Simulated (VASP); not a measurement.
# RbSnF3 (R-3) in VASP: single point with LDA

Aim: the single point of RbSnF3 with LDA.

Program: VASP 6.6.1. These are calculated values, not measurements. Logs are shortened: lines on timing, memory, paths and dates and some standing lists are left out, and cuts for length are marked.

## Step 1: The cell of the first run

Symmetry: R-3, No. 148, trigonal system. Conventional cell: a = 6.761 Å, b = 6.761 Å, c = 15.677 Å, α = 90.00°, β = 90.00°, γ = 120.00°. Within 4.2 Å of Rb (site symmetry 3) lie 9 F at 2.74 to 3.80 Å and 4 Sn at 3.73 to 4.18 Å and 4 Rb at 3.90 to 4.12 Å. Sn (site symmetry 3) has 6 F at 2.10 to 2.79 Å within 2.8 Å. Within 2.9 Å of F (site symmetry 1) lie 2 Sn at 2.10 to 2.79 Å and 2 Rb at 2.74 to 2.88 Å and 3 F at 2.79 to 2.88 Å.

## Step 2: Single point, LDA

Contents of INCAR:

```
SYSTEM = RbSnF3
ALGO     = Normal         ! electronic algorithm
EDIFF    = 1E-6           ! SCF threshold, eV
ENCUT    = 600            ! plane-wave cutoff, eV
GGA      = CA             ! functional
GGA_COMPAT= .FALSE.      
ISIF     = 2              ! what is computed and relaxed
ISMEAR   = 0              ! smearing method
LASPH    = .TRUE.         ! aspherical terms in the spheres
LCHARG   = .FALSE.        ! write CHGCAR
LREAL    = .FALSE.        ! projectors in reciprocal space
LWAVE    = .FALSE.        ! write WAVECAR
NBANDS   = 55             ! bands
NELM     = 120            ! most SCF steps
PREC     = Accurate       ! precision mode
SIGMA    = 0.05           ! smearing width, eV
```

Contents of KPOINTS:

```
k-points
0
G
  6 6 6
  0 0 0
```

Contents of POSCAR:

```
RbSnF3
1.0
    3.3803501484      1.9516460681      5.2258190393
   -3.3803501484      1.9516460681      5.2258190393
    0.0000000000     -3.9032921362      5.2258190393
Rb Sn F
2 2 6
Direct
    0.1244954300      0.1244954300      0.1244954300
    0.8755045700      0.8755045700      0.8755045700
    0.3625207700      0.3625207700      0.3625207700
    0.6374792300      0.6374792300      0.6374792300
    0.0530500900      0.2504786600      0.5271348700
    0.2504786600      0.5271348700      0.0530500900
    0.5271348700      0.0530500900      0.2504786600
    0.9469499100      0.7495213400      0.4728651300
    0.4728651300      0.9469499100      0.7495213400
    0.7495213400      0.4728651300      0.9469499100
```

Potentials or basis: VASP PAW LDA potentials, release 64 (Rb_sv, Sn_d, F).

The run is started by

```sh
$ cat potpaw_LDA.64/Rb_sv/POTCAR potpaw_LDA.64/Sn_d/POTCAR potpaw_LDA.64/F/POTCAR > POTCAR
$ mpirun -np 1 vasp_std > vasp.out
```

OUTCAR:

```text
SYSTEM = RbSnF3
   EDIFF = 1E-6
   ENCUT = 600
   GGA = CA
   ISIF = 2
   ISMEAR = 0
   LASPH = .TRUE.
   LREAL = .FALSE.
   NELM = 120
   PREC = Accurate

 ion  position               nearest neighbor table
   1  0.124  0.124  0.124-   8 2.74   9 2.74  10 2.74   5 2.88   6 2.88   7 2.88   3 3.73   5 3.80
                             7 3.80   6 3.80   2 3.90   2 4.12   2 4.12   2 4.12   3 4.18   3 4.18
   2  0.876  0.876  0.876-   5 2.74   7 2.74   6 2.74   8 2.88  10 2.88   9 2.88   4 3.73   8 3.80
                             9 3.80  10 3.80   1 3.90   1 4.12   1 4.12   1 4.12   4 4.18   4 4.18
   3  0.363  0.363  0.363-   5 2.10   6 2.10   7 2.10  10 2.79   9 2.79   8 2.79   1 3.73   1 4.18
                             1 4.18   1 4.18   2 4.59   2 4.59   2 4.59
   4  0.637  0.637  0.637-   8 2.10  10 2.10   9 2.10   6 2.79   7 2.79   5 2.79   2 3.73   2 4.18
                             2 4.18   2 4.18   1 4.59   1 4.59   1 4.59
   5  0.053  0.250  0.527-   3 2.10   2 2.74   4 2.79   1 2.88   1 3.80
   6  0.250  0.527  0.053-   3 2.10   2 2.74   4 2.79   1 2.88   1 3.80
   7  0.527  0.053  0.250-   3 2.10   2 2.74   4 2.79   1 2.88   1 3.80
   8  0.947  0.750  0.473-   4 2.10   1 2.74   3 2.79   2 2.88   2 3.80
   9  0.473  0.947  0.750-   4 2.10   1 2.74   3 2.79   2 2.88   2 3.80
  10  0.750  0.473  0.947-   4 2.10   1 2.74   3 2.79   2 2.88   2 3.80

  LATTYP: Found a trigonal (rhomboedric) cell.
 ALAT       =     6.5226431860
 COS(alpha) =     0.4628369523

  Lattice vectors:

 A1 = (   3.3803501484,   1.9516460681,   5.2258190393)
 A2 = (  -3.3803501484,   1.9516460681,   5.2258190393)
 A3 = (   0.0000000000,  -3.9032921362,   5.2258190393)

Analysis of symmetry for initial positions (statically):
=====================================================================
 Subroutine PRICEL returns:
 Original cell was already a primitive cell.

 Routine SETGRP: Setting up the symmetry group for a
 trigonal (rhombohedral) supercell.

 Subroutine GETGRP returns: Found  6 space group operations
 (whereof  6 operations were pure point group operations)
 out of a pool of 12 trial point group operations.

The static configuration has the point symmetry S_6 .

Analysis of symmetry for dynamics (positions and initial velocities):
=====================================================================
 Subroutine PRICEL returns:
 Original cell was already a primitive cell.

 Routine SETGRP: Setting up the symmetry group for a
 trigonal (rhombohedral) supercell.

 Subroutine GETGRP returns: Found  6 space group operations
 (whereof  6 operations were pure point group operations)
 out of a pool of 12 trial point group operations.

The dynamic configuration has the point symmetry S_6 .

 Subroutine INISYM returns: Found  6 space group operations
 (whereof  6 operations are pure point group operations),
 and found     1 'primitive' translations

----------------------------------------------------------------------------------------

                                     Primitive cell

  volume of cell :     206.8561

  direct lattice vectors                    reciprocal lattice vectors
     3.380350148  1.951646068  5.225819039     0.147913671  0.085397998  0.063785855
    -3.380350148  1.951646068  5.225819039    -0.147913671  0.085397998  0.063785855
     0.000000000 -3.903292136  5.225819039     0.000000000 -0.170795996  0.063785855

  length of vectors
     6.522643186  6.522643186  6.522643186     0.182318149  0.182318149  0.182318149

  position of ions in fractional coordinates (direct lattice)
     0.124495430  0.124495430  0.124495430
     0.875504570  0.875504570  0.875504570
     0.362520770  0.362520770  0.362520770
     0.637479230  0.637479230  0.637479230
     0.053050090  0.250478660  0.527134870
     0.250478660  0.527134870  0.053050090
     0.527134870  0.053050090  0.250478660
     0.946949910  0.749521340  0.472865130
     0.472865130  0.946949910  0.749521340
     0.749521340  0.472865130  0.946949910

  ion indices of the primitive-cell ions
   primitive index   ion index
                 1           1
                 2           2
                 3           3
                 4           4
                 5           5
                 6           6
                 7           7
                 8           8
                 9           9
                10          10

----------------------------------------------------------------------------------------

 KPOINTS: k-points

Automatic generation of k-mesh.
 Grid dimensions read from file:
 generate k-points for:    6    6    6

 Generating k-lattice:

  Cartesian coordinates                     Fractional coordinates (reciprocal lattice)
     0.024652279  0.014233000  0.010630976     0.166666667 -0.000000000  0.000000000
    -0.024652279  0.014233000  0.010630976    -0.000000000  0.166666667  0.000000000
     0.000000000 -0.028465999  0.010630976     0.000000000  0.000000000  0.166666667

  Length of vectors
     0.030386358  0.030386358  0.030386358

  Shift w.r.t. Gamma in fractional coordinates (k-lattice)
     0.000000000  0.000000000  0.000000000

 Subroutine IBZKPT returns following result:
 ===========================================

 Found     40 irreducible k-points:

 Following reciprocal coordinates:
            Coordinates               Weight
  0.000000  0.000000  0.000000      1.000000
  0.166667  0.000000  0.000000      6.000000
  0.333333  0.000000  0.000000      6.000000
  0.500000 -0.000000 -0.000000      3.000000
  0.166667  0.166667  0.000000      6.000000
  0.333333  0.166667  0.000000      6.000000
[... 16 lines left out ...]
  0.333333  0.333333  0.166667      6.000000
  0.500000  0.333333  0.166667      6.000000
 [... further k-points ...]
   k-points           NKPTS =     40   k-points in BZ     NKDIM =     40   number of bands    NBANDS=     55
   number of dos      NEDOS =    301   number of ions     NIONS =     10
   total plane-waves  NPLWV = 157464
   dimension x,y,z NGX =    54 NGY =   54 NGZ =   54
   dimension x,y,z NGXF=   108 NGYF=  108 NGZF=  108
   ions per type =               2   2   6
   NGX,Y,Z   is equivalent  to a cutoff of  13.76, 13.76, 13.76 a.u.
   NGXF,Y,Z  is equivalent  to a cutoff of  27.53, 27.53, 27.53 a.u.
 SYSTEM =  RbSnF3
   PREC   = accura    normal or accurate (medium, high low for compatibility)
   ISTART =      0    job   : 0-new  1-cont  2-samecut
   ICHARG =      2    charge: 1-file 2-atom 10-const
   ISPIN  =      1    spin polarized calculation?
   LNONCOLLINEAR =      F non collinear calculations
   LSORBIT =      F    spin-orbit coupling
   LASPH  =      T    aspherical Exc in radial PAW
   ENCUT  =  600.0 eV  44.10 Ry    6.64 a.u.  13.03 13.03 13.03*2*pi/ulx,y,z
   NELM   =    120;   NELMIN=  2; NELMDL= -5     # of ELM steps
   EDIFF  = 0.1E-05   stopping-criterion for ELM
   LREAL  =      F    real-space projection
   EDIFFG = 0.1E-04   stopping-criterion for IOM
   NSW    =      0    number of steps for IOM
   IBRION =     -1    ionic relax: 0-MD 1-quasi-New 2-CG
   NFREE  =      0    steps in history (QN), initial steepest desc. (CG)
   ISIF   =      2    stress and relaxation
   ISYM   =      2    0-nonsym 1-usesym 2-fastsym
   POTIM  = 0.5000    time-step for ionic-motion
   TEBEG  =    0.0;   TEEND  =   0.0 temperature during run
   PSTRESS=    0.0 pullay stress
   NELECT =      88.0000    total number of electrons
   NUPDOWN=      -1.0000    fix difference up-down
   EMIN   =  10.00;   EMAX   =-10.00  energy-range for DOS
   EFERMI =   0.00;   METHOD = LEGACY
   ISMEAR =     0;   SIGMA  =   0.05  broadening in eV -4-tet -1-fermi 0-gaus
   EFERMI_NEDOS =   21; number of points for ismear=-14 and -15
   IALGO  =     38    algorithm
   IMIX   =      4    mixing-type and parameters
     AMIX     =   0.40;   BMIX     =  1.00
     AMIX_MAG =   1.60;   BMIX_MAG =  1.00
  volume/ion in A,a.u.               =      20.69       139.59
  Fermi-wavevector in a.u.,A,eV,Ry     =   1.231250  2.326725 20.626115  1.515977
  Thomas-Fermi vector in A             =   2.366067
   LORBIT       =      0    0 simple, 1 ext, 2 COOP (PROOUT), +10 PAW based schemes
   GGA     = CA    functional components
   LHFCALC =     F    Hartree Fock is set to
   AEXX    =    0.0000 exact exchange contribution
   IVDW    =     0    specifies the selected vdW correction
   LEPSILON=     F    determine dielectric tensor
   LRPA    =     F    only Hartree local field effects (RPA)
 non-spin polarized calculation
 Gauss-broadening in eV      SIGMA  =   0.05
  energy-cutoff  :      600.00
  volume of cell :      206.86
 maximum number of plane-waves:      6936
 NGX is ok and might be reduce to    54
   NGX = 27   NGY = 27   NGZ = 27

 number of electron      88.0000016 magnetization

 Free energy of the ion-electron system (eV)
  ---------------------------------------------------
  ext. energy  EPLUGINS =         0.00000000
  ---------------------------------------------------
  free energy    TOTEN  =       -50.05121215 eV

  energy without entropy =      -50.05121215  energy(sigma->0) =      -50.05121215

 E-fermi :   0.6495     XC(G=0):  -9.0273

 val. band max:        0.4157387031   @ k =   0.0000   0.0000   0.0000
 cond. band min:       4.0202955697   @ k =   0.5000  -0.0000  -0.0000
 fundamental gap:      3.6045568666
 Fermi energy:         0.6495341398

 k-point     1 :       0.0000    0.0000    0.0000
  band No.  band energies     occupation
      1     -24.3936      2.00000
      2     -24.3097      2.00000
      3     -21.4966      2.00000
      4     -21.4328      2.00000
      5     -21.4328      2.00000
      6     -21.4109      2.00000
[... 47 lines left out ...]
     54       8.1291      0.00000
     55       8.8946      0.00000

 k-point     2 :       0.1667    0.0000    0.0000
  band No.  band energies     occupation
      1     -24.3891      2.00000
      2     -24.3136      2.00000
      3     -21.4993      2.00000
      4     -21.4384      2.00000
      5     -21.4298      2.00000
      6     -21.4084      2.00000
[... 47 lines left out ...]
     54       8.4188      0.00000
     55       8.5175      0.00000

 k-point     3 :       0.3333    0.0000    0.0000
  band No.  band energies     occupation
      1     -24.3783      2.00000
      2     -24.3232      2.00000
      3     -21.5032      2.00000
      4     -21.4497      2.00000
      5     -21.4234      2.00000
      6     -21.4044      2.00000
[... 1152 lines left out ...]
 k-point    23 :       0.3333    0.3333    0.1667
  band No.  band energies     occupation
      1     -24.3775      2.00000
      2     -24.3229      2.00000
      3     -21.5250      2.00000
      4     -21.4351      2.00000
      5     -21.4284      2.00000
      6     -21.4116      2.00000
[... 47 lines left out ...]
     54       8.4229      0.00000
     55       8.6225      0.00000

 k-point    24 :       0.5000    0.3333    0.1667
  band No.  band energies     occupation
      1     -24.3676      2.00000
      2     -24.3321      2.00000
      3     -21.5222      2.00000
      4     -21.4436      2.00000
      5     -21.4256      2.00000
      6     -21.4057      2.00000
[... 47 lines left out ...]
     54       8.3970      0.00000
     55       8.7822      0.00000

 [... further k-points ...]

------------------------ aborting loop because EDIFF is reached ----------------------------------------

  FORCE on cell =-STRESS in cart. coord.  units (eV):
  Direction    XX          YY          ZZ          XY          YZ          ZX
  --------------------------------------------------------------------------------------
  -------------------------------------------------------------------------------------
  Total       -3.2066314     -3.2066314     -2.9668971     -0.0000000      0.0000000      0.0000000
  in kB      -24.8365493    -24.8365493    -22.9797186     -0.0000004      0.0000000      0.0000000
  external PRESSURE =     -24.2176057 kB  Pullay stress =       0.0000000 kB

 VOLUME and BASIS-vectors are now :
 -----------------------------------------------------------------------------
  energy-cutoff  :      600.00
  volume of cell :      206.86
      direct lattice vectors                 reciprocal lattice vectors
     3.380350148  1.951646068  5.225819039     0.147913671  0.085397998  0.063785855
    -3.380350148  1.951646068  5.225819039    -0.147913671  0.085397998  0.063785855
     0.000000000 -3.903292136  5.225819039     0.000000000 -0.170795996  0.063785855

 POSITION                                       TOTAL-FORCE (eV/Angst)
 -----------------------------------------------------------------------------------
      0.00000      0.00000      1.95177         0.000000     -0.000000      0.055295
      0.00000      0.00000     13.72569         0.000000     -0.000000     -0.055295
      0.00000      0.00000      5.68340         0.000000     -0.000000     -0.275944
      0.00000      0.00000      9.99405         0.000000     -0.000000      0.275944
     -0.66738     -1.46518      4.34090        -0.023778     -0.005639     -0.017416
     -0.93519      1.31056      4.34090         0.007005      0.023412     -0.017416
      1.60257      0.15462      4.34090         0.016773     -0.017773     -0.017416
      0.66738      1.46518     11.33656         0.023778      0.005639      0.017416
     -1.60257     -0.15462     11.33656        -0.016773      0.017773      0.017416
      0.93519     -1.31056     11.33656        -0.007005     -0.023412      0.017416
 -----------------------------------------------------------------------------------
    total drift:                               -0.000000      0.000000      0.000000

  FREE ENERGIE OF THE ION-ELECTRON SYSTEM (eV)
  ---------------------------------------------------
  free  energy   TOTEN  =       -50.0512121549 eV

  energy  without entropy=      -50.0512121549  energy(sigma->0) =      -50.05121215
```

Run time: 25 min. Hardware: 1 thread of Intel Xeon 8259CL, shared host; peak memory 0.61 GiB.

Results:

```yaml
Free_energy: -50.0512 eV
Pressure: -2.4 GPa
Largest_force: 0.276 eV/Å
Band_gap_on_the_k_mesh: 3.60 eV (least direct gap 3.90 eV)
```

Forces in eV/Å, atoms in the order of the input:
```
Rb   0.000  0.000  0.055
Rb   0.000  0.000 -0.055
Sn   0.000  0.000 -0.276
Sn   0.000  0.000  0.276
F   -0.024 -0.006 -0.017
F    0.007  0.023 -0.017
F    0.017 -0.018 -0.017
F    0.024  0.006  0.017
F   -0.017  0.018  0.017
F   -0.007 -0.023  0.017
```

Caveat: spin-orbit coupling is left out, which moves the levels of the heavy elements. A k mesh can miss the band edges.
